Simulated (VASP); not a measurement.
Here is a VASP 6.6.1 calculation.

The input INCAR:

```
ALGO     = Normal         # electronic algorithm
EDIFF    = 1E-6           # SCF threshold, eV
ENCUT    = 520            # plane-wave cutoff, eV
GGA      = PE             # functional
GGA_COMPAT= F            
ISIF     = 2              # what is computed and relaxed
ISMEAR   = 0              # smearing method
IVDW     = 12             # dispersion correction
LASPH    = T              # aspherical terms in the spheres
LCHARG   = F              # write CHGCAR
LREAL    = F              # projectors in reciprocal space
LWAVE    = F              # write WAVECAR
NBANDS   = 24             # bands
NELM     = 120            # most SCF steps
NELMDL   = -8           
PREC     = Accurate       # precision mode
SIGMA    = 0.005          # smearing width, eV
```

The input KPOINTS:

```
k-points
0
Gamma
  1 1 1
```

POSCAR

```
AlH9C3
1.0
   15.2819854619      0.0000000000      0.0000000000
    0.0000000000     15.7819854619      0.0000000000
    0.0000000000      0.0000000000     16.2819854619
Al C H
1 3 9
Direct
    0.5030010136      0.5042446780      0.4995358617
    0.5508926626      0.4198296934      0.5761601841
    0.3985587405      0.5690779751      0.5316563757
    0.5566754042      0.5232114761      0.3913249390
    0.6074677585      0.3853827499      0.5513065389
    0.5715429952      0.4496455474      0.6341931882
    0.5009438894      0.3725909289      0.5930763134
    0.3884644043      0.6260650093      0.4940532332
    0.3394204023      0.5296562027      0.5247671307
    0.4004666147      0.5885443862      0.5965148076
    0.5116584750      0.5038907759      0.3418117441
    0.6180211581      0.4880818097      0.3824533859
    0.5703856016      0.5908449874      0.3807370473
```

Potentials or basis: VASP PAW PBE potentials, release 64 (Al, C, H).

Launch:

```bash
$ cat potpaw_PBE.64/Al/POTCAR potpaw_PBE.64/C/POTCAR potpaw_PBE.64/H/POTCAR > POTCAR
$ mpirun -np 1 vasp_gam > vasp.out
```

Estimate the gap between the frontier levels.

5.07 eV.

What does it give for the largest force?

0.033 eV/Å.

Forces in eV/Å, atoms in the order of the input:
```
Al   0.017  0.008  0.010
C   -0.021  0.003 -0.020
C    0.017 -0.022 -0.019
C   -0.018 -0.006  0.003
H    0.023 -0.014 -0.007
H    0.005  0.017  0.018
H   -0.013 -0.010  0.007
H   -0.006  0.026 -0.015
H   -0.019 -0.012 -0.002
H    0.006  0.005  0.026
H   -0.013 -0.003 -0.006
H    0.021 -0.012  0.001
H    0.001  0.021  0.004
```

Time and hardware: the PBE+D3(BJ) single point behind this (13 atoms in its input) took 6.8 min on one MPI rank of Intel Xeon 8481C. The host was shared with other jobs, which can slow a run.
